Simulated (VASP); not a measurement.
# Sn: single point with PBE

The system is Sn.

```
Sn
1.0
     0.00000    3.95249    3.95249
     3.95249    0.00000    3.95249
     3.95249    3.95249    0.00000
Sn
1
Cartesian
  0.0000 0.0000 0.0000
```

```json
{
 "Program": "VASP 6.6.1",
 "Task": "single point",
 "Functional": "PBE",
 "Potentials or basis": "VASP PAW PBE potentials, release 64 (Sn_d)",
 "Cutoff": "400 eV",
 "k mesh": "8 × 8 × 8",
 "Occupations": "gaussian, width 0.1 eV",
 "Spin": "no spin polarisation"
}
```

```
Pressure               : -2.1 GPa
Band gap on the k mesh : zero (band 7 reaches -0.37 eV, above the bottom of band 8 at -1.36 eV)
```

Levels at points of the mesh, in eV from the Fermi level:
| k point | band 4 | band 5 | band 6 | band 7 | band 8 | band 9 | band 10 | band 11 |
| --- | --- | --- | --- | --- | --- | --- | --- | --- |
| (0.00, 0.00, 0.00) | -22.26 | -22.26 | -6.93 | 0.86 | 0.86 | 0.86 | 2.84 | 6.31 |
| (0.50, 0.00, 0.00) | -22.26 | -22.26 | -6.76 | -0.62 | 0.69 | 0.69 | 3.97 | 6.05 |
| (0.50, 0.50, 0.00) | -22.26 | -22.26 | -6.70 | -0.48 | 0.35 | 0.35 | 3.79 | 4.46 |

Run time: 9.4 s on 1 thread of Intel(R) Xeon(R) 6975P-C (Granite Rapids), on a shared host, peak memory 0.2 GiB.

Caveat: spin-orbit coupling is left out, which moves the levels of the heavy elements.
